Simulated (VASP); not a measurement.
# Cu (Fm-3m) in VASP: single point with PBEsol

Aim: the single point of Cu with PBEsol.

Program: VASP 6.6.1. These are calculated values, not measurements. Logs are shortened: lines on timing, memory, paths and dates and some standing lists are left out, and cuts for length are marked.

### 1 The cell of the first run

Symmetry: Fm-3m, No. 225, cubic system. Conventional cell: a = 3.563 Å, b = 3.563 Å, c = 3.563 Å, α = 90.00°, β = 90.00°, γ = 90.00°. Cu (site symmetry m-3m) has 12 Cu at 2.52 Å within 3.3 Å.

### 2 Single point, PBEsol

Contents of INCAR:

```
SYSTEM = Cu
PREC = Accurate
ENCUT = 600
EDIFF = 1E-6
ISMEAR = 0
SIGMA = 0.1
LREAL = .FALSE.
LASPH = .TRUE.
NELM = 120
ALGO = Normal
ISIF = 2
LWAVE = .FALSE.
LCHARG = .TRUE.
GGA = PS
LELF = .TRUE.
LVHAR = .TRUE.
NBANDS = 12
GGA_COMPAT = .FALSE.
```

Contents of KPOINTS:

```
Automatic mesh
0
G
  20 20 20
  0 0 0
```

Contents of POSCAR:

```
Cu
1.0
    0.0000000000      1.7816070899      1.7816070899
    1.7816070899      0.0000000000      1.7816070899
    1.7816070899      1.7816070899      0.0000000000
Cu
1
Direct
    0.0000000000      0.0000000000      0.0000000000
```

Potentials or basis: VASP PAW PBE potentials, release 64 (Cu).

Started as:

```sh
$ cat potpaw_PBE.64/Cu/POTCAR > POTCAR
$ mpirun -np 1 vasp_std > vasp.out
```

OUTCAR:

```text
SYSTEM = Cu
   PREC = Accurate
   ENCUT = 600
   EDIFF = 1E-6
   ISMEAR = 0
   LREAL = .FALSE.
   LASPH = .TRUE.
   NELM = 120
   ISIF = 2
   GGA = PS

 ion  position               nearest neighbor table
   1  0.000  0.000  0.000-

  LATTYP: Found a face centered cubic cell.
 ALAT       =     3.5632141798

  Lattice vectors:

 A1 = (   0.0000000000,   1.7816070899,   1.7816070899)
 A2 = (   1.7816070899,   0.0000000000,   1.7816070899)
 A3 = (   1.7816070899,   1.7816070899,   0.0000000000)

Analysis of symmetry for initial positions (statically):
=====================================================================
 Subroutine PRICEL returns:
 Original cell was already a primitive cell.

 Routine SETGRP: Setting up the symmetry group for a
 face centered cubic supercell.

 Subroutine GETGRP returns: Found 48 space group operations
 (whereof 48 operations were pure point group operations)
 out of a pool of 48 trial point group operations.

The static configuration has the point symmetry O_h .

Analysis of symmetry for dynamics (positions and initial velocities):
=====================================================================
 Subroutine PRICEL returns:
 Original cell was already a primitive cell.

 Routine SETGRP: Setting up the symmetry group for a
 face centered cubic supercell.

 Subroutine GETGRP returns: Found 48 space group operations
 (whereof 48 operations were pure point group operations)
 out of a pool of 48 trial point group operations.

The dynamic configuration has the point symmetry O_h .

 Subroutine INISYM returns: Found 48 space group operations
 (whereof 48 operations are pure point group operations),
 and found     1 'primitive' translations

----------------------------------------------------------------------------------------

                                     Primitive cell

  volume of cell :      11.3101

  direct lattice vectors                    reciprocal lattice vectors
     0.000000000  1.781607090  1.781607090    -0.280645493  0.280645493  0.280645493
     1.781607090  0.000000000  1.781607090     0.280645493 -0.280645493  0.280645493
     1.781607090  1.781607090  0.000000000     0.280645493  0.280645493 -0.280645493

  length of vectors
     2.519572909  2.519572909  2.519572909     0.486092253  0.486092253  0.486092253

  position of ions in fractional coordinates (direct lattice)
     0.000000000  0.000000000  0.000000000

  ion indices of the primitive-cell ions
   primitive index   ion index
                 1           1

----------------------------------------------------------------------------------------

[... 81 lines left out ...]
   NUPDOWN=      -1.0000    fix difference up-down
   EMIN   =  10.00;   EMAX   =-10.00  energy-range for DOS
   EFERMI =   0.00;   METHOD = LEGACY
   ISMEAR =     0;   SIGMA  =   0.10  broadening in eV -4-tet -1-fermi 0-gaus
   EFERMI_NEDOS =   21; number of points for ismear=-14 and -15
   IALGO  =     38    algorithm
   IMIX   =      4    mixing-type and parameters
     AMIX     =   0.40;   BMIX     =  1.00
     AMIX_MAG =   1.60;   BMIX_MAG =  1.00
  volume/ion in A,a.u.               =      11.31        76.32
  Fermi-wavevector in a.u.,A,eV,Ry     =   1.621999  3.065133 35.795286  2.630879
  Thomas-Fermi vector in A             =   2.715683
   LORBIT       =      0    0 simple, 1 ext, 2 COOP (PROOUT), +10 PAW based schemes
   GGA     = PS    functional components
   LHFCALC =     F    Hartree Fock is set to
   AEXX    =    0.0000 exact exchange contribution
   IVDW    =     0    specifies the selected vdW correction
   LEPSILON=     F    determine dielectric tensor
   LRPA    =     F    only Hartree local field effects (RPA)
 non-spin polarized calculation
 Gauss-broadening in eV      SIGMA  =   0.10
  energy-cutoff  :      600.00
  volume of cell :       11.31
 maximum number of plane-waves:       388
   NGX =  9   NGY =  9   NGZ =  9

 number of electron      11.0000013 magnetization

 Free energy of the ion-electron system (eV)
  ---------------------------------------------------
  ext. energy  EPLUGINS =         0.00000000
  ---------------------------------------------------
  free energy    TOTEN  =        -4.31001355 eV

  energy without entropy =       -4.30872423  energy(sigma->0) =       -4.30936889

 E-fermi :   7.9125     XC(G=0): -13.1624

 val. band max:        7.8588460758   @ k =   0.4500   0.3000   0.0000
 cond. band min:       7.9172107879   @ k =   0.5000   0.2500   0.1000
 fundamental gap:      0.0583647121
 Fermi energy:         7.9124500574

 k-point     1 :       0.0000    0.0000    0.0000
  band No.  band energies     occupation
      1      -1.7773      2.00000
      2       4.7856      2.00000
      3       4.7856      2.00000
      4       4.7856      2.00000
      5       5.6755      2.00000
      6       5.6755      2.00000
      7      30.8755      0.00000
      8      33.8289      0.00000
      9      33.8289      0.00000
     10      33.8289      0.00000
     11      36.3479      0.00000
     12      36.3479      0.00000
[... 331 lines left out ...]
 k-point    24 :      -0.3500    0.0500    0.0000
  band No.  band energies     occupation
      1       2.1345      2.00000
      2       4.8151      2.00000
      3       4.8584      2.00000
      4       4.9634      2.00000
      5       6.0097      2.00000
      6       6.3048      2.00000
      7      15.4616      0.00000
      8      28.2016      0.00000
      9      30.5851      0.00000
     10      31.7805      0.00000
     11      33.9970      0.00000
     12      35.8113      0.00000

 [... further k-points ...]

------------------------ aborting loop because EDIFF is reached ----------------------------------------

  FORCE on cell =-STRESS in cart. coord.  units (eV):
  Direction    XX          YY          ZZ          XY          YZ          ZX
  --------------------------------------------------------------------------------------
  -------------------------------------------------------------------------------------
  Total        0.0606384      0.0606384      0.0606384      0.0000000      0.0000000      0.0000000
  in kB        8.5899912      8.5899912      8.5899912      0.0000000      0.0000000      0.0000000
  external PRESSURE =       8.5899912 kB  Pullay stress =       0.0000000 kB

 VOLUME and BASIS-vectors are now :
 -----------------------------------------------------------------------------
  energy-cutoff  :      600.00
  volume of cell :       11.31
      direct lattice vectors                 reciprocal lattice vectors
     0.000000000  1.781607090  1.781607090    -0.280645493  0.280645493  0.280645493
     1.781607090  0.000000000  1.781607090     0.280645493 -0.280645493  0.280645493
     1.781607090  1.781607090  0.000000000     0.280645493  0.280645493 -0.280645493

 POSITION                                       TOTAL-FORCE (eV/Angst)
 -----------------------------------------------------------------------------------
      0.00000      0.00000      0.00000        -0.000000      0.000000      0.000000
 -----------------------------------------------------------------------------------
    total drift:                                0.000000      0.000000      0.000000

  FREE ENERGIE OF THE ION-ELECTRON SYSTEM (eV)
  ---------------------------------------------------
  free  energy   TOTEN  =        -4.3100135480 eV

  energy  without entropy=       -4.3087242311  energy(sigma->0) =       -4.30936889
```

OSZICAR:

```text
N       E                     dE             d eps       ncg     rms          rms(c)
DAV:   1     0.451001672207E+02    0.45100E+02   -0.58636E+03  6856   0.172E+03
DAV:   2    -0.383414392073E+01   -0.48934E+02   -0.44995E+02  6348   0.220E+02
DAV:   3    -0.539888506141E+01   -0.15647E+01   -0.15375E+01  7128   0.436E+01
DAV:   4    -0.540880785452E+01   -0.99228E-02   -0.99209E-02  6952   0.309E+00
DAV:   5    -0.540889327099E+01   -0.85416E-04   -0.85415E-04  7360   0.292E-01    0.843E+00
DAV:   6    -0.473793670537E+01    0.67096E+00   -0.16948E+01  7344   0.798E+01    0.412E+00
DAV:   7    -0.432503623898E+01    0.41290E+00   -0.25508E+00  7340   0.309E+01    0.599E-01
DAV:   8    -0.431170870630E+01    0.13328E-01   -0.53329E-03  7048   0.111E+00    0.306E-01
DAV:   9    -0.431000459735E+01    0.17041E-02   -0.91753E-03  7676   0.166E+00    0.214E-02
DAV:  10    -0.431001256869E+01   -0.79713E-05   -0.29338E-05  8732   0.876E-02    0.579E-03
DAV:  11    -0.431001354797E+01   -0.97928E-06   -0.40277E-07  5080   0.115E-02
   1 F= -.43100135E+01 E0= -.43093689E+01  d E =-.128932E-02
```

stdout:

```text
POSCAR found type information on POSCAR Cu
 POSCAR found :  1 types and       1 ions
 scaLAPACK will be used
 -----------------------------------------------------------------------------
|                                                                             |
|                                                                             |
|     You enforced a specific xc type in the INCAR file but a different       |
|     I HOPE YOU KNOW WHAT YOU ARE DOING!                                     |
|                                                                             |
 -----------------------------------------------------------------------------

 LDA part: xc-table for (Slater+PW92), standard interpolation
 POSCAR, INCAR and KPOINTS ok, starting setup
 FFT: planning ... GRIDC
 FFT: planning ... GRID_SOFT
 FFT: planning ... GRID
 WAVECAR not read
 entering main loop
```

Run time: 26 s. Hardware: 1 thread of Intel Xeon 8481C, shared host; peak memory 0.16 GiB.

What came out:

```yaml
Free_energy: -4.3100 eV
Pressure: 0.9 GPa
Band_gap_on_the_k_mesh: zero (an odd number of electrons rules out a gap without spin polarisation)
```

Levels at points of the mesh, in eV from the Fermi level:
```csv
k point,band 2,band 3,band 4,band 5,band 6,band 7,band 8,band 9,band 10,band 11
"(0.00, 0.00, 0.00)",-3.13,-3.13,-3.13,-2.24,-2.24,22.96,25.92,25.92,25.92,28.44
"(0.50, 0.00, 0.00)",-3.16,-3.16,-1.63,-1.63,-1.13,4.00,21.44,22.73,22.73,25.70
"(0.50, 0.50, 0.00)",-4.62,-1.65,-1.48,-1.48,1.46,7.44,13.41,13.41,18.04,21.00
```

Caveat: the PAW data sets were made with another functional, which shifts forces and pressure a little.

The gap in the log of VASP goes by the Fermi energy; the results here count the filled bands.